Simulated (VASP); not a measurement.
# Al4FeCo3 (P4/mmm) in VASP: single point with PBE

Aim: the single point of Al4FeCo3 with PBE.

Program: VASP 6.6.1. These are calculated values, not measurements. Logs are shortened: lines on timing, memory, paths and dates and some standing lists are left out, and cuts for length are marked.

### Step 1. The cell of the first run

Symmetry: P4/mmm, No. 123, tetragonal system. Conventional cell: a = 5.708 Å, b = 5.708 Å, c = 2.857 Å, α = 90.00°, β = 90.00°, γ = 90.00°. Al (site symmetry m2m) has 2 Fe at 2.46 Å and 6 Co at 2.47 to 2.49 Å and 6 Al at 2.83 to 2.88 Å within 3.2 Å. Fe (site symmetry 4/mmm) has 8 Al at 2.46 Å and 4 Co at 2.85 Å and 2 Fe at 2.86 Å within 3.2 Å. Within 3.3 Å of Co (site symmetry mmm) lie 8 Al at 2.47 Å and 2 Fe at 2.85 Å and 4 Co at 2.85 to 2.86 Å. Within 3.3 Å of Co (site symmetry 4/mmm) lie 8 Al at 2.49 Å and 6 Co at 2.85 to 2.86 Å.

### Step 2. Single point, PBE

Input file INCAR:

```
SYSTEM = Al4FeCo3
PREC = Accurate
ENCUT = 520
EDIFF = 1E-7
ISMEAR = 0
SIGMA = 0.1
LREAL = .False.
LASPH = .True.
NELM = 60
ALGO = Fast
ISIF = 2
LWAVE = .False.
LCHARG = .True.
GGA = PE
LELF = .True.
LVHAR = .True.
NBANDS = 34
```

Input file KPOINTS:

```
regular mesh
0
Gamma
  8 8 14
  0 0 0
```

Input file POSCAR:

```
Al4FeCo3
1.0
    5.7084664090      0.0000000000      0.0000000000
    0.0000000000      5.7084664090      0.0000000000
    0.0000000000      0.0000000000      2.8574820292
Al Fe Co
4 1 3
Direct
    0.7475005962      0.7475005962      0.0000000000
    0.7475005962      0.2524994038      0.0000000000
    0.2524994038      0.7475005962      0.0000000000
    0.2524994038      0.2524994038      0.0000000000
    0.5000000000      0.5000000000      0.5000000000
    0.5000000000      0.0000000000      0.5000000000
    0.0000000000      0.5000000000      0.5000000000
    0.0000000000      0.0000000000      0.5000000000
```

Potentials or basis: VASP PAW PBE potentials, release 64 (Al, Fe, Co).

Started as:

```
$ cat potpaw_PBE.64/Al/POTCAR potpaw_PBE.64/Fe/POTCAR potpaw_PBE.64/Co/POTCAR > POTCAR
$ mpirun -np 1 vasp_std > vasp.out
```

OUTCAR:

```text
SYSTEM = Al4FeCo3
   PREC = Accurate
   ENCUT = 520
   EDIFF = 1E-7
   ISMEAR = 0
   LREAL = .False.
   LASPH = .True.
   NELM = 60
   ISIF = 2
   GGA = PE

 ion  position               nearest neighbor table
   1  0.748  0.748  0.000-   5 2.46   5 2.46   7 2.47   6 2.47   6 2.47   7 2.47   8 2.49   8 2.49
                             2 2.83   3 2.83   3 2.88   2 2.88
   2  0.748  0.252  0.000-   5 2.46   5 2.46   7 2.47   6 2.47   6 2.47   7 2.47   8 2.49   8 2.49
                             1 2.83   4 2.83   4 2.88   1 2.88
   3  0.252  0.748  0.000-   5 2.46   5 2.46   7 2.47   6 2.47   6 2.47   7 2.47   8 2.49   8 2.49
                             1 2.83   4 2.83   4 2.88   1 2.88
   4  0.252  0.252  0.000-   5 2.46   5 2.46   7 2.47   6 2.47   6 2.47   7 2.47   8 2.49   8 2.49
                             2 2.83   3 2.83   3 2.88   2 2.88
   5  0.500  0.500  0.500-   1 2.46   2 2.46   3 2.46   4 2.46   1 2.46   2 2.46   3 2.46   4 2.46
                             6 2.85   7 2.85   6 2.85   7 2.85
   6  0.500  0.000  0.500-   1 2.47   2 2.47   3 2.47   4 2.47   1 2.47   2 2.47   3 2.47   4 2.47
                             5 2.85   8 2.85   5 2.85   8 2.85
   7  0.000  0.500  0.500-   1 2.47   2 2.47   3 2.47   4 2.47   1 2.47   2 2.47   3 2.47   4 2.47
                             5 2.85   8 2.85   8 2.85   5 2.85
   8  0.000  0.000  0.500-   1 2.49   2 2.49   3 2.49   4 2.49   1 2.49   2 2.49   3 2.49   4 2.49
                             6 2.85   7 2.85   7 2.85   6 2.85

  LATTYP: Found a simple tetragonal cell.
 ALAT       =     5.7084664090
 C/A-ratio  =     0.5005691239

  Lattice vectors:

 A1 = (   5.7084664090,   0.0000000000,   0.0000000000)
 A2 = (   0.0000000000,   5.7084664090,   0.0000000000)
 A3 = (   0.0000000000,   0.0000000000,   2.8574820292)

Analysis of symmetry for initial positions (statically):
=====================================================================
 Subroutine PRICEL returns:
 Original cell was already a primitive cell.

 Routine SETGRP: Setting up the symmetry group for a
 simple tetragonal supercell.

 Subroutine GETGRP returns: Found 16 space group operations
 (whereof 16 operations were pure point group operations)
 out of a pool of 16 trial point group operations.

The static configuration has the point symmetry D_4h.

Analysis of symmetry for dynamics (positions and initial velocities):
=====================================================================
 Subroutine PRICEL returns:
 Original cell was already a primitive cell.

 Routine SETGRP: Setting up the symmetry group for a
 simple tetragonal supercell.

 Subroutine GETGRP returns: Found 16 space group operations
[... 125 lines left out ...]
   PSTRESS=    0.0 pullay stress
   NELECT =      47.0000    total number of electrons
   NUPDOWN=      -1.0000    fix difference up-down
   EMIN   =  10.00;   EMAX   =-10.00  energy-range for DOS
   EFERMI =   0.00;   METHOD = LEGACY
   ISMEAR =     0;   SIGMA  =   0.10  broadening in eV -4-tet -1-fermi 0-gaus
   EFERMI_NEDOS =   21; number of points for ismear=-14 and -15
   IALGO  =     68    algorithm
   IMIX   =      4    mixing-type and parameters
     AMIX     =   0.40;   BMIX     =  1.00
     AMIX_MAG =   1.60;   BMIX_MAG =  1.00
  volume/ion in A,a.u.               =      11.64        78.55
  Fermi-wavevector in a.u.,A,eV,Ry     =   1.303467  2.463195 23.116649  1.699026
  Thomas-Fermi vector in A             =   2.434467
   LORBIT       =      0    0 simple, 1 ext, 2 COOP (PROOUT), +10 PAW based schemes
   GGA     = PE    functional components
   LHFCALC =     F    Hartree Fock is set to
   AEXX    =    0.0000 exact exchange contribution
   IVDW    =     0    specifies the selected vdW correction
   LEPSILON=     F    determine dielectric tensor
   LRPA    =     F    only Hartree local field effects (RPA)
 non-spin polarized calculation
 RMM-DIIS sequential band-by-band and
 Gauss-broadening in eV      SIGMA  =   0.10
  energy-cutoff  :      520.00
  volume of cell :       93.12
 maximum number of plane-waves:      2536
   NGX = 21   NGY = 21   NGZ = 11

 number of electron      47.0000011 magnetization

 Free energy of the ion-electron system (eV)
  ---------------------------------------------------
  ext. energy  EPLUGINS =         0.00000000
  ---------------------------------------------------
  free energy    TOTEN  =       -48.71666645 eV

  energy without entropy =      -48.69417776  energy(sigma->0) =      -48.70542210

 E-fermi :   9.6974     XC(G=0): -12.2371

 val. band max:        9.6968788734   @ k =   0.5000   0.0000   0.0000
 cond. band min:       9.6980479362   @ k =   0.3750   0.0000   0.0000
 fundamental gap:      0.0011690628
 Fermi energy:         9.6973753156

 k-point     1 :       0.0000    0.0000    0.0000
  band No.  band energies     occupation
      1      -0.9769      2.00000
      2       3.2869      2.00000
      3       3.2869      2.00000
      4       3.4012      2.00000
      5       3.5400      2.00000
      6       4.7976      2.00000
[... 877 lines left out ...]
     33      16.6351      0.00000
     34      16.7449      0.00000

 [... further k-points ...]

------------------------ aborting loop because EDIFF is reached ----------------------------------------

  FORCE on cell =-STRESS in cart. coord.  units (eV):
  Direction    XX          YY          ZZ          XY          YZ          ZX
  --------------------------------------------------------------------------------------
  -------------------------------------------------------------------------------------
  Total       -0.0524410     -0.0524410     -0.0322511      0.0000000     -0.0000000      0.0000000
  in kB       -0.9023168     -0.9023168     -0.5549229      0.0000000     -0.0000000      0.0000000
  external PRESSURE =      -0.7865188 kB  Pullay stress =       0.0000000 kB

 VOLUME and BASIS-vectors are now :
 -----------------------------------------------------------------------------
  energy-cutoff  :      520.00
  volume of cell :       93.12
      direct lattice vectors                 reciprocal lattice vectors
     5.708466409  0.000000000  0.000000000     0.175178398  0.000000000  0.000000000
     0.000000000  5.708466409  0.000000000     0.000000000  0.175178398  0.000000000
     0.000000000  0.000000000  2.857482029     0.000000000  0.000000000  0.349958456

 POSITION                                       TOTAL-FORCE (eV/Angst)
 -----------------------------------------------------------------------------------
      4.26708      4.26708      0.00000         0.002428      0.002428      0.000000
      4.26708      1.44138      0.00000         0.002428     -0.002428     -0.000000
      1.44138      4.26708      0.00000        -0.002428      0.002428      0.000000
      1.44138      1.44138      0.00000        -0.002428     -0.002428     -0.000000
      2.85423      2.85423      1.42874         0.000000      0.000000     -0.000000
      2.85423      0.00000      1.42874         0.000000      0.000000     -0.000000
      0.00000      2.85423      1.42874         0.000000      0.000000     -0.000000
      0.00000      0.00000      1.42874         0.000000      0.000000     -0.000000
 -----------------------------------------------------------------------------------
    total drift:                                0.000000      0.000000      0.000000

  FREE ENERGIE OF THE ION-ELECTRON SYSTEM (eV)
  ---------------------------------------------------
  free  energy   TOTEN  =       -48.7166664511 eV

  energy  without entropy=      -48.6941777556  energy(sigma->0) =      -48.70542210
```

OSZICAR:

```text
N       E                     dE             d eps       ncg     rms          rms(c)
DAV:   1     0.296844275296E+03    0.29684E+03   -0.19062E+04  8160   0.150E+03
DAV:   2    -0.345422099691E+02   -0.33139E+03   -0.31307E+03  8160   0.331E+02
DAV:   3    -0.550219735994E+02   -0.20480E+02   -0.18685E+02  9240   0.103E+02
[... 13 lines left out ...]
RMM:  17    -0.487166678101E+02    0.22623E-04   -0.15051E-04 10865   0.633E-02    0.222E-02
RMM:  18    -0.487166655138E+02    0.22963E-05   -0.30270E-05 10645   0.374E-02    0.143E-02
RMM:  19    -0.487166663250E+02   -0.81116E-06   -0.10733E-05 11415   0.146E-02    0.887E-03
RMM:  20    -0.487166665232E+02   -0.19822E-06   -0.19776E-06 10390   0.746E-03    0.749E-03
RMM:  21    -0.487166664511E+02    0.72095E-07   -0.52399E-07  7712   0.438E-03
   1 F= -.48716666E+02 E0= -.48705422E+02  d E =-.224887E-01
```

It took 15 min on 1 thread of AMD EPYC 7R13, shared host; peak memory 0.43 GiB.

Results:

```
Free energy            : -48.7167 eV
Pressure               : -0.1 GPa
Largest force          : 0.003 eV/Å
Band gap on the k mesh : zero (an odd number of electrons rules out a gap without spin polarisation)
```

Forces on the atoms (eV/Å):
```
Al   0.002  0.002  0.000
Al   0.002 -0.002  0.000
Al  -0.002  0.002  0.000
Al  -0.002 -0.002  0.000
Fe   0.000  0.000  0.000
Co   0.000  0.000  0.000
Co   0.000  0.000  0.000
Co   0.000  0.000  0.000
```

Caveat: the run has no spin polarisation.
